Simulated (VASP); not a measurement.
# ZrSi2 (Cmcm) in VASP: a series of runs

ZrSi2 is run at these levels: PBE; tasks: relaxation of cell and atoms.

All numbers are computed with VASP 6.6.1; they aren't measurements. Logs are shortened: lines on timing, memory, paths and dates and some standing lists are left out, and cuts for length are marked.

## 1. The cell of the first run

Symmetry: Cmcm, No. 63, orthorhombic system. Conventional cell: a = 8.109 Å, b = 4.598 Å, c = 4.478 Å, α = 90.00°, β = 90.00°, γ = 90.00°. Zr (site symmetry m2m) has 10 Si at 2.64 to 2.68 Å and 4 Zr at 3.02 to 3.41 Å within 3.5 Å. Si (site symmetry m) has 9 Si at 2.60 to 3.41 Å and 5 Zr at 2.64 to 2.68 Å within 3.5 Å.

The cell was generated, and may not be a known phase.

## 2. Relaxation of cell and atoms, PBE

The input, INCAR:

```
PREC = Accurate
ENCUT = 600
EDIFF = 1E-6
ISMEAR = 0
SIGMA = 0.2
LREAL = False
LASPH = True
NELM = 60
ALGO = Normal
ISIF = 3
LWAVE = False
LCHARG = False
GGA = PE
IBRION = 2
NSW = 36
EDIFFG = -0.08
```

The input, KPOINTS:

```
regular mesh
0
Gamma
  4 4 4
```

The input, POSCAR:

```
ZrSi2
1.0
    4.0543912500     -2.2991771900      0.0000000000
    4.0543912500      2.2991771900      0.0000000000
    0.0000000000      0.0000000000      4.4778985900
Zr Si
2 4
Direct
    0.7799999900      0.2200000100      0.7500000000
    0.2200000100      0.7799999900      0.2500000000
    0.8900000000      0.4500000000      0.2500000000
    0.5500000000      0.1100000000      0.2500000000
    0.4500000000      0.8900000000      0.7500000000
    0.1100000000      0.5500000000      0.7500000000
```

Potentials or basis: VASP PAW PBE potentials, release 64 (Zr_sv, Si).

Run with:

```console
$ cat potpaw_PBE.64/Zr_sv/POTCAR potpaw_PBE.64/Si/POTCAR > POTCAR
$ mpirun -np 1 vasp_std > vasp.out
```

OUTCAR:

```text
PREC = Accurate
   ENCUT = 600
   EDIFF = 1E-6
   ISMEAR = 0
   LREAL = False
   LASPH = True
   NELM = 60
   ISIF = 3
   GGA = PE
   IBRION = 2
   NSW = 36
   EDIFFG = -0.08

 ion  position               nearest neighbor table
   1  0.780  0.220  0.750-   3 2.64   4 2.64   3 2.64   4 2.64   5 2.68   6 2.68   5 2.68   6 2.68
                             6 2.68   5 2.68   2 3.02   2 3.02   2 3.41   2 3.41
   2  0.220  0.780  0.250-   5 2.64   6 2.64   5 2.64   6 2.64   3 2.68   4 2.68   3 2.68   4 2.68
                             3 2.68   4 2.68   1 3.02   1 3.02   1 3.41   1 3.41
   3  0.890  0.450  0.250-   6 2.60   6 2.60   4 2.64   4 2.64   1 2.64   1 2.64   2 2.68   2 2.68
                             2 2.68   4 2.76   5 3.02   5 3.02
   4  0.550  0.110  0.250-   5 2.60   5 2.60   3 2.64   3 2.64   1 2.64   1 2.64   2 2.68   2 2.68
                             2 2.68   3 2.76   6 3.02   6 3.02
   5  0.450  0.890  0.750-   4 2.60   4 2.60   6 2.64   6 2.64   2 2.64   2 2.64   1 2.68   1 2.68
                             1 2.68   6 2.76   3 3.02   3 3.02
   6  0.110  0.550  0.750-   3 2.60   3 2.60   5 2.64   5 2.64   2 2.64   2 2.64   1 2.68   1 2.68
                             1 2.68   5 2.76   4 3.02   4 3.02

  LATTYP: Found a base centered orthorhombic cell.
 ALAT       =     4.5983543800
 B/A-ratio  =     1.7634096527
 C/A-ratio  =     0.9738045875

  Lattice vectors:

 A1 = (  -4.0543912500,  -2.2991771900,   0.0000000000)
 A2 = (   4.0543912500,  -2.2991771900,   0.0000000000)
 A3 = (   0.0000000000,   0.0000000000,   4.4778985900)

Analysis of symmetry for initial positions (statically):
=====================================================================
 Subroutine PRICEL returns:
 Original cell was already a primitive cell.

 Routine SETGRP: Setting up the symmetry group for a
 base centered orthorhombic supercell.

 Subroutine GETGRP returns: Found  8 space group operations
 (whereof  4 operations were pure point group operations)
 out of a pool of  8 trial point group operations.

The static configuration has the point symmetry C_2h.
 The point group associated with its full space group is D_2h.

Analysis of symmetry for dynamics (positions and initial velocities):
=====================================================================
 Subroutine PRICEL returns:
 Original cell was already a primitive cell.

 Routine SETGRP: Setting up the symmetry group for a
 base centered orthorhombic supercell.

 Subroutine GETGRP returns: Found  8 space group operations
 (whereof  4 operations were pure point group operations)
 out of a pool of  8 trial point group operations.
[... 122 lines left out ...]
   EFERMI_NEDOS =   21; number of points for ismear=-14 and -15
   IALGO  =     38    algorithm
   IMIX   =      4    mixing-type and parameters
     AMIX     =   0.40;   BMIX     =  1.00
     AMIX_MAG =   1.60;   BMIX_MAG =  1.00
  volume/ion in A,a.u.               =      13.91        93.90
  Fermi-wavevector in a.u.,A,eV,Ry     =   1.281034  2.420804 22.327821  1.641049
  Thomas-Fermi vector in A             =   2.413427
   LORBIT       =      0    0 simple, 1 ext, 2 COOP (PROOUT), +10 PAW based schemes
   GGA     = PE    functional components
   LHFCALC =     F    Hartree Fock is set to
   AEXX    =    0.0000 exact exchange contribution
   IVDW    =     0    specifies the selected vdW correction
   LEPSILON=     F    determine dielectric tensor
   LRPA    =     F    only Hartree local field effects (RPA)
 conjugate gradient relaxation of ions
 non-spin polarized calculation
 Gauss-broadening in eV      SIGMA  =   0.20
  energy-cutoff  :      600.00
  volume of cell :       83.48
 maximum number of plane-waves:      2804
 NGX is ok and might be reduce to    40

--------------------------------------- Ionic step        1  -------------------------------------------

 number of electron      40.0000001 magnetization

 Free energy of the ion-electron system (eV)
  ---------------------------------------------------
  ext. energy  EPLUGINS =         0.00000000
  ---------------------------------------------------
  free energy    TOTEN  =       -38.94872434 eV

  energy without entropy =      -38.84794345  energy(sigma->0) =      -38.89833390

------------------------ aborting loop because EDIFF is reached ----------------------------------------

  FORCE on cell =-STRESS in cart. coord.  units (eV):
  Direction    XX          YY          ZZ          XY          YZ          ZX
  --------------------------------------------------------------------------------------
  -------------------------------------------------------------------------------------
  Total       22.9376969     14.0751013     16.8828883      0.0000000     -0.0000000      0.0000000
  in kB      440.2081148    270.1218797    324.0074387      0.0000000     -0.0000000      0.0000000
  external PRESSURE =     344.7791444 kB  Pullay stress =       0.0000000 kB
[... 101 lines left out ...]
  FREE ENERGIE OF THE ION-ELECTRON SYSTEM (eV)
  ---------------------------------------------------
  free  energy   TOTEN  =       -40.7463799543 eV

  energy  without entropy=      -40.6264451456  energy(sigma->0) =      -40.68641255

 E-fermi :  10.0587     XC(G=0): -11.4618

 val. band max:       10.0428585365   @ k =   0.5000   0.5000   0.0000
 cond. band min:      10.0884931941   @ k =   0.0000   0.0000   0.5000
 fundamental gap:      0.0456346576
 Fermi energy:        10.0587391505

 k-point     1 :       0.0000    0.0000    0.0000
  band No.  band energies     occupation
      1     -38.2822      2.00000
      2     -38.1951      2.00000
      3     -16.5630      2.00000
      4     -16.5560      2.00000
      5     -16.4410      2.00000
      6     -16.3150      2.00000
[... 556 lines left out ...]
     23      11.6796      0.00000
     24      11.6810      0.00000

[... ionic steps 4 to 13 ...]

--------------------------------------- Ionic step       14  -------------------------------------------

 number of electron      40.0000000 magnetization

------------------------ aborting loop because EDIFF is reached ----------------------------------------
[... 75 lines left out ...]
--------------------------------------- Ionic step       16  -------------------------------------------

 number of electron      40.0000000 magnetization

 Free energy of the ion-electron system (eV)
  ---------------------------------------------------
  ext. energy  EPLUGINS =         0.00000000
  ---------------------------------------------------
  free energy    TOTEN  =       -41.21345483 eV

  energy without entropy =      -41.11658535  energy(sigma->0) =      -41.16502009

 E-fermi :   9.7943     XC(G=0): -11.3816

 val. band max:        9.7833792707   @ k =   0.5000   0.2500   0.0000
 cond. band min:       9.8055041914   @ k =   0.5000   0.5000   0.5000
 fundamental gap:      0.0221249208
 Fermi energy:         9.7943306976

 k-point     1 :       0.0000    0.0000    0.0000
  band No.  band energies     occupation
      1     -38.5561      2.00000
      2     -38.4837      2.00000
      3     -16.8182      2.00000
      4     -16.7911      2.00000
      5     -16.6986      2.00000
      6     -16.5929      2.00000
[... 589 lines left out ...]
  FREE ENERGIE OF THE ION-ELECTRON SYSTEM (eV)
  ---------------------------------------------------
  free  energy   TOTEN  =       -41.2134548280 eV

  energy  without entropy=      -41.1165853480  energy(sigma->0) =      -41.16502009

 reached required accuracy - stopping structural energy minimisation
```

CONTCAR:

```text
ZrSi2
   1.00000000000000
     4.5794528886389791   -2.3337677002548260    0.0000000000000000
     4.5794528886389791    2.3337677002548260   -0.0000000000000000
     0.0000000000000000   -0.0000000000000000    4.6256275114984993
  Zr              Si
     2     4
Direct
     0.7498463725369314    0.2501536274630685    0.7500000000000000
     0.2501536274630685    0.7498463725369314    0.2500000000000000
     0.9375912985510462    0.4427441456882560    0.2500000000000000
     0.5572558543117437    0.0624087014489540    0.2500000000000000
     0.4427441456882560    0.9375912985510462    0.7500000000000000
     0.0624087014489540    0.5572558543117437    0.7500000000000000

  0.00000000E+00  0.00000000E+00  0.00000000E+00
  0.00000000E+00  0.00000000E+00  0.00000000E+00
  0.00000000E+00  0.00000000E+00  0.00000000E+00
  0.00000000E+00  0.00000000E+00  0.00000000E+00
  0.00000000E+00  0.00000000E+00  0.00000000E+00
  0.00000000E+00  0.00000000E+00  0.00000000E+00
```

Run time: 8.8 min. Hardware: 1 thread of AMD EPYC 7R13 (Zen 3), shared host; peak memory 0.22 GiB.

What came out:

* Free energy: -41.2135 eV
* Relaxed volume: 16.48 Å³/atom
* Relaxed cell: a = 5.140 Å, b = 5.140 Å, c = 4.626 Å, α = 90.00°, β = 90.00°, γ = 54.01°
* Space group after relaxing (to 0.1 Å): I4/mmm (No. 139)
* Energy gained by relaxing: 377.5 meV/atom
* Ionic steps: 16
* Pressure after relaxing: 0.2 GPa
* Largest force after relaxing: 0.041 eV/Å
* Band gap on the k mesh: zero (bands 20 and 21 overlap by 1.08 eV)

Forces in eV/Å, atoms in the order of the input:
```
Zr   0.000 -0.022  0.000
Zr   0.000  0.022  0.000
Si   0.031 -0.026  0.000
Si  -0.031 -0.026  0.000
Si   0.031  0.026  0.000
Si  -0.031  0.026  0.000
```

Step by step:
| step | energy change (eV) | largest force (eV/Å) | pressure (GPa) | volume (Å³) |
| --- | --- | --- | --- | --- |
| 1 | 0.0000 | 1.2661 | 34.48 | 83.48 |
| 2 | -0.2420 | 0.3729 | -17.57 | 125.01 |
| 3 | -1.7977 | 0.6753 | -2.10 | 102.06 |
| 4 | -1.8000 | 0.6870 | -1.34 | 101.42 |
| 5 | -1.7999 | 0.6943 | -0.87 | 101.04 |
| 6 | -1.9405 | 0.6756 | -0.60 | 100.24 |
| 7 | -2.1772 | 0.3501 | 1.54 | 97.68 |
| 8 | -2.1811 | 0.2741 | 2.22 | 97.12 |
| 9 | -2.1946 | 0.2403 | -2.85 | 101.26 |
| 10 | -2.2125 | 0.2192 | -0.78 | 99.44 |
| 11 | -2.2390 | 0.2086 | 0.44 | 98.82 |
| 12 | -2.2392 | 0.2108 | 0.57 | 98.76 |
| 13 | -2.2517 | 0.1344 | -0.69 | 99.70 |
| 14 | -2.2530 | 0.1046 | -1.20 | 100.10 |
| 15 | -2.2612 | 0.0644 | -0.56 | 99.55 |
| 16 | -2.2647 | 0.0407 | 0.25 | 98.87 |

Final structure:
```
CELL_PARAMETERS angstrom
4.57945 -2.33377 0.00000
4.57945 2.33377 0.00000
0.00000 0.00000 4.62563
ATOMIC_POSITIONS crystal
Zr 0.74985 0.25015 0.75000
Zr 0.25015 0.74985 0.25000
Si 0.93759 0.44274 0.25000
Si 0.55726 0.06241 0.25000
Si 0.44274 0.93759 0.75000
Si 0.06241 0.55726 0.75000
```

Caveat: the k points lie up to 0.38 Å⁻¹ apart in the final cell, too coarse for converged energies and pressures of a metal; the volume moved by over 15 % at a fixed basis, so the end points are rough; the relaxation stopped at a loose force limit of 0.08 eV/Å, so its end isn't a converged minimum.

[end of part 1 of 2]

The gap in the log of VASP goes by the Fermi energy; the results here count the filled bands.